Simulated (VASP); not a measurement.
# TiAl (P4mm) in VASP: single point with PBEsol

Aim: the single point of TiAl with PBEsol.

All numbers are computed with VASP 6.6.1; they aren't measurements. Logs are shortened: lines on timing, memory, paths and dates and some standing lists are left out, and cuts for length are marked.

### 1 The cell of the first run

It takes space group P4mm (No. 99, tetragonal). The conventional cell has a = 3.156 Å, b = 3.156 Å, c = 3.156 Å, α = 90.00°, β = 90.00°, γ = 90.00°. Within 3.5 Å of Ti (site symmetry 4mm) lie 8 Al at 2.65 to 2.83 Å and 6 Ti at 3.16 Å. Within 3.5 Å of Al (site symmetry 4mm) lie 8 Ti at 2.65 to 2.83 Å and 6 Al at 3.16 Å.

### 2 Single point, PBEsol (atoms displaced along a vibrational mode)

Input file INCAR:

```
ALGO = Fast
EDIFF = 1E-6
ENCUT = 520
GGA = PS
ISIF = 2
ISMEAR = 0
LASPH = T
LCHARG = F
LREAL = F
LWAVE = F
NBANDS = 23
NELM = 80
PREC = Accurate
SIGMA = 0.15
```

Input file KPOINTS:

```
k-points
0
Gamma
  20 14 14
```

Input file POSCAR:

```
TiAl
1.0
   -3.1564740774      0.0000000000      0.0000000000
    0.0000000000      3.1564740774      3.1564740774
    0.0000000000      3.1564740774     -3.1564740774
Ti Al
2 2
Direct
    1.0000000000      0.0089289065     -0.0089289065
    1.0000000000      0.5089289065      0.4910710935
    0.5000000000      0.4841595404      0.0158404596
    0.5000000000     -0.0158404596      0.5158404596
```

Potentials or basis: VASP PAW PBE potentials, release 64 (Ti_sv, Al).

Launch:

```
$ cat potpaw_PBE.64/Ti_sv/POTCAR potpaw_PBE.64/Al/POTCAR > POTCAR
$ mpirun -np 1 vasp_std > vasp.out
```

OUTCAR:

```text
EDIFF = 1E-6
   ENCUT = 520
   GGA = PS
   ISIF = 2
   ISMEAR = 0
   LASPH = T
   LREAL = F
   NELM = 80
   PREC = Accurate

 ion  position               nearest neighbor table
   1  0.000  0.009  0.991-   3 2.65   4 2.65   3 2.65   4 2.65   4 2.83   4 2.83   3 2.83   3 2.83

   2  0.000  0.509  0.491-   3 2.65   4 2.65   3 2.65   4 2.65   3 2.83   3 2.83   4 2.83   4 2.83

   3  0.500  0.484  0.016-   1 2.65   2 2.65   1 2.65   2 2.65   1 2.83   1 2.83   2 2.83   2 2.83
                             4 3.16   4 3.16   4 3.16   4 3.16
   4  0.500  0.984  0.516-   1 2.65   2 2.65   1 2.65   2 2.65   2 2.83   2 2.83   1 2.83   1 2.83
                             3 3.16   3 3.16   3 3.16   3 3.16

  LATTYP: Found a simple tetragonal cell.
 ALAT       =     4.4639284495
 C/A-ratio  =     0.7071067812

  Lattice vectors:

 A1 = (   0.0000000000,   3.1564740774,   3.1564740774)
 A2 = (   0.0000000000,   3.1564740774,  -3.1564740774)
 A3 = (  -3.1564740774,   0.0000000000,   0.0000000000)

Analysis of symmetry for initial positions (statically):
=====================================================================
 Subroutine PRICEL returns following result:

  LATTYP: Found a simple cubic cell.
 ALAT       =     3.1564740774

  Lattice vectors:

 A1 = (  -3.1564740774,   0.0000000000,   0.0000000000)
 A2 = (   0.0000000000,   0.0000000000,   3.1564740774)
 A3 = (   0.0000000000,   3.1564740774,   0.0000000000)

   2 primitive cells build up your supercell.

 Routine SETGRP: Setting up the symmetry group for a
 simple tetragonal supercell.

 Subroutine GETGRP returns: Found  4 space group operations
 (whereof  4 operations were pure point group operations)
 out of a pool of 16 trial point group operations.

The static configuration has the point symmetry C_2v.

Analysis of symmetry for dynamics (positions and initial velocities):
=====================================================================
 Subroutine PRICEL returns following result:

  LATTYP: Found a simple cubic cell.
 ALAT       =     3.1564740774

  Lattice vectors:

 A1 = (  -3.1564740774,   0.0000000000,   0.0000000000)
 A2 = (   0.0000000000,   0.0000000000,   3.1564740774)
 A3 = (   0.0000000000,   3.1564740774,   0.0000000000)

   2 primitive cells build up your supercell.

 Routine SETGRP: Setting up the symmetry group for a
[... 98 lines left out ...]
   ISTART =      0    job   : 0-new  1-cont  2-samecut
   ICHARG =      2    charge: 1-file 2-atom 10-const
   ISPIN  =      1    spin polarized calculation?
   LNONCOLLINEAR =      F non collinear calculations
   LSORBIT =      F    spin-orbit coupling
   LASPH  =      T    aspherical Exc in radial PAW
   ENCUT  =  520.0 eV  38.22 Ry    6.18 a.u.   5.87  8.30  8.30*2*pi/ulx,y,z
   NELM   =     80;   NELMIN=  2; NELMDL= -5     # of ELM steps
   EDIFF  = 0.1E-05   stopping-criterion for ELM
   LREAL  =      F    real-space projection
   EDIFFG = 0.1E-04   stopping-criterion for IOM
   NSW    =      0    number of steps for IOM
   IBRION =     -1    ionic relax: 0-MD 1-quasi-New 2-CG
   NFREE  =      0    steps in history (QN), initial steepest desc. (CG)
   ISIF   =      2    stress and relaxation
   ISYM   =      2    0-nonsym 1-usesym 2-fastsym
   POTIM  = 0.5000    time-step for ionic-motion
   TEBEG  =    0.0;   TEEND  =   0.0 temperature during run
   PSTRESS=    0.0 pullay stress
   NELECT =      30.0000    total number of electrons
   NUPDOWN=      -1.0000    fix difference up-down
   EMIN   =  10.00;   EMAX   =-10.00  energy-range for DOS
   EFERMI =   0.00;   METHOD = LEGACY
   ISMEAR =     0;   SIGMA  =   0.15  broadening in eV -4-tet -1-fermi 0-gaus
   EFERMI_NEDOS =   21; number of points for ismear=-14 and -15
   IALGO  =     68    algorithm
   IMIX   =      4    mixing-type and parameters
     AMIX     =   0.40;   BMIX     =  1.00
     AMIX_MAG =   1.60;   BMIX_MAG =  1.00
  volume/ion in A,a.u.               =      15.72       106.11
  Fermi-wavevector in a.u.,A,eV,Ry     =   1.279096  2.417140 22.260297  1.636086
  Thomas-Fermi vector in A             =   2.411601
   LORBIT       =      0    0 simple, 1 ext, 2 COOP (PROOUT), +10 PAW based schemes
   GGA     = PS    functional components
   LHFCALC =     F    Hartree Fock is set to
   AEXX    =    0.0000 exact exchange contribution
   IVDW    =     0    specifies the selected vdW correction
   LEPSILON=     F    determine dielectric tensor
   LRPA    =     F    only Hartree local field effects (RPA)
 non-spin polarized calculation
 RMM-DIIS sequential band-by-band and
 Gauss-broadening in eV      SIGMA  =   0.15
  energy-cutoff  :      520.00
  volume of cell :       62.90
 maximum number of plane-waves:      1720
 NGX is ok and might be reduce to    24

 number of electron      29.9999998 magnetization

 Free energy of the ion-electron system (eV)
  ---------------------------------------------------
  ext. energy  EPLUGINS =         0.00000000
  ---------------------------------------------------
  free energy    TOTEN  =       -25.80051033 eV

  energy without entropy =      -25.74620476  energy(sigma->0) =      -25.77335755

 E-fermi :   8.8875     XC(G=0): -11.2771

 val. band max:        8.8848194584   @ k =   0.4000   0.1429   0.0714
 cond. band min:       8.8881524332   @ k =   0.3000   0.3571   0.2143
 fundamental gap:      0.0033329749
 Fermi energy:         8.8875088977

 k-point     1 :       0.0000    0.0000    0.0000
  band No.  band energies     occupation
      1     -47.7162      2.00000
      2     -47.6832      2.00000
      3     -24.1818      2.00000
      4     -24.1764      2.00000
      5     -24.0198      2.00000
      6     -24.0197      2.00000
[... 613 lines left out ...]
     22      13.2498      0.00000
     23      13.5067      0.00000

 [... further k-points ...]
[... 5 lines left out ...]
  --------------------------------------------------------------------------------------
  -------------------------------------------------------------------------------------
  Total        0.5833157      0.5839130      0.1036484      0.0000000      0.0000000      0.0000000
  in kB       14.8585897     14.8738038      2.6401983      0.0000000      0.0000000      0.0000000
  external PRESSURE =      10.7908639 kB  Pullay stress =       0.0000000 kB

 VOLUME and BASIS-vectors are now :
 -----------------------------------------------------------------------------
  energy-cutoff  :      520.00
  volume of cell :       62.90
      direct lattice vectors                 reciprocal lattice vectors
    -3.156474077  0.000000000  0.000000000    -0.316809191  0.000000000  0.000000000
     0.000000000  3.156474077  3.156474077     0.000000000  0.158404596  0.158404596
     0.000000000  3.156474077 -3.156474077     0.000000000  0.158404596 -0.158404596

 POSITION                                       TOTAL-FORCE (eV/Angst)
 -----------------------------------------------------------------------------------
      0.00000      3.15647     -3.10011        -0.000000      0.000000     -1.031437
      0.00000      3.15647      0.05637        -0.000000      0.000000     -1.031437
     -1.57824      1.57824      1.47824         0.000000      0.000000      1.031437
     -1.57824      4.73471      1.47824         0.000000      0.000000      1.031437
 -----------------------------------------------------------------------------------
    total drift:                                0.000000     -0.000001      0.000096

  FREE ENERGIE OF THE ION-ELECTRON SYSTEM (eV)
  ---------------------------------------------------
  free  energy   TOTEN  =       -25.8005103319 eV

  energy  without entropy=      -25.7462047637  energy(sigma->0) =      -25.77335755
```

OSZICAR:

```text
N       E                     dE             d eps       ncg     rms          rms(c)
DAV:   1     0.291272668151E+03    0.29127E+03   -0.14170E+04 28842   0.142E+03
DAV:   2    -0.515151197055E+00   -0.29179E+03   -0.28350E+03 29122   0.420E+02
DAV:   3    -0.276163568105E+02   -0.27101E+02   -0.26122E+02 53064   0.109E+02
[... 24 lines left out ...]
RMM:  28    -0.258005060026E+02   -0.21967E-05   -0.24644E-05 33905   0.163E-02    0.204E-04
RMM:  29    -0.258005074618E+02   -0.14592E-05   -0.16597E-05 31107   0.142E-02    0.548E-04
RMM:  30    -0.258005087178E+02   -0.12560E-05   -0.14403E-05 31406   0.128E-02    0.382E-04
RMM:  31    -0.258005095892E+02   -0.87141E-06   -0.10291E-05 29149   0.115E-02    0.362E-04
RMM:  32    -0.258005103319E+02   -0.74274E-06   -0.88222E-06 28105   0.105E-02
   1 F= -.25800510E+02 E0= -.25773358E+02  d E =-.543056E-01
```

It took 41 min on 1 thread of Oxide Virtual Turin-like, shared host; peak memory 0.76 GiB.

What came out:

- Free energy: -25.8005 eV
- Pressure: 1.1 GPa
- Largest force: 1.031 eV/Å
- Band gap on the k mesh: zero (bands 15 and 16 overlap by 1.83 eV)

Forces on the atoms (eV/Å):
```
Ti   0.000  0.000 -1.031
Ti   0.000  0.000 -1.031
Al   0.000  0.000  1.031
Al   0.000  0.000  1.031
```

Caveat: the cell differs from its parent crystal (atoms displaced along a vibrational mode); the PAW data sets were made with another functional, which shifts forces and pressure a little.
